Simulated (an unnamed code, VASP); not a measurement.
## Two plane-wave programs on NaC3

```
Na C
1.0
     4.25395    0.00000    0.00000
    -2.12697    3.68403    0.00000
     0.00000    0.00000    3.33267
Na C
2 6
Direct
  0.33333 0.66667 0.50000
  0.66667 0.33333 0.50000
  0.00000 0.66667 0.00000
  0.66667 0.00000 0.00000
  0.33333 0.33333 0.00000
  0.66667 0.66667 0.00000
  0.33333 0.00000 0.00000
  0.00000 0.33333 0.00000
```

Alike in both runs: task relaxation of cell and atoms; functional PBE; k mesh 6 × 6 × 6; occupations gaussian, width 0.1 eV; no spin polarisation.

```csv
,VASP,unnamed code
version,VASP 6.6.1,unnamed code
potentials or method,"VASP PAW PBE potentials, release 64 (Na_pv, C), cutoff 600 eV","scalar-relativistic, plane waves, PAW"
valence electrons in the cell,38,42
```

```csv
,VASP,unnamed code,unnamed code less VASP
"gap on the k mesh at the Fermi level, each at its own relaxed structure (eV)",none,none,-
relaxed volume (Å³/atom),9.49,10.28,+0.791
relaxed cell length with the largest relative difference (Å),4.537,4.960,+0.4233
```

A gap of «none» marks a metal or a gap that the smearing closes. One of these differences is far larger than is usual between the two programs; its cause wasn't traced. VASP's potentials hold 38 valence electrons a cell and the unnamed code's 42, so a difference there can come from the potentials and not from the codes.

Noted on VASP's run: the volume moved by over 15 %.

Time and hardware:

|  | VASP | unnamed code |
| --- | --- | --- |
| wall time | not given | 57 s |
| run on | 1 core | 1 thread |
| processor | Intel Xeon 8259CL | Arm Neoverse V2 |
| launch command | `mpirun -np 1 vasp_std > vasp.out` | `dft run input.yaml --threads 1 --pin off --max-ram 2048MiB --backend cpu --events-out ev --progress --plain --runs-dir out` |

Each time is that of a single run on a host shared with other jobs, which can slow it. The unnamed code's time covers its whole relaxation, of 20 steps. The unnamed code was a development build. These times show the scale of the cost.
